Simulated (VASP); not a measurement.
# Pd: single point with r2SCAN

Pd:

```
Pd
1.0
     4.97118    0.00000    0.00000
     0.00000    4.97118    0.00000
     0.00000    0.00000    4.97118
Pd
8
Direct
  0.00000 0.00000 0.00000
  0.50000 0.50000 0.50000
  0.25000 0.00000 0.50000
  0.75000 0.00000 0.50000
  0.50000 0.25000 0.00000
  0.50000 0.75000 0.00000
  0.00000 0.50000 0.25000
  0.00000 0.50000 0.75000
```

```json
{
  "Program": "VASP 6.6.1",
  "Task": "single point",
  "Functional": "r2SCAN",
  "Potentials or basis": "VASP PAW PBE potentials, release 64 (Pd)",
  "Cutoff": "520 eV",
  "k mesh": "7 × 7 × 7",
  "Occupations": "fermi-dirac, width 0.1 eV",
  "Spin": "no spin polarisation"
}
```

| Quantity | Value |
| --- | --- |
| Pressure | 0.5 GPa |
| Band gap on the k mesh | zero (bands 40 and 41 overlap by 0.24 eV) |

Levels at points of the mesh, in eV from the Fermi level:
```
           k point  band 38  band 39  band 40  band 41  band 42  band 43
(0.00, 0.00, 0.00)    -0.28     0.00     0.00     0.00     2.66     2.66
```

Wall time 3.1 min on 1 thread of Intel(R) Xeon(R) 6975P-C (Granite Rapids), with other jobs on the host, peak memory 0.29 GiB.

Caveat: the PAW data sets were made with another functional, which shifts forces and pressure a little.
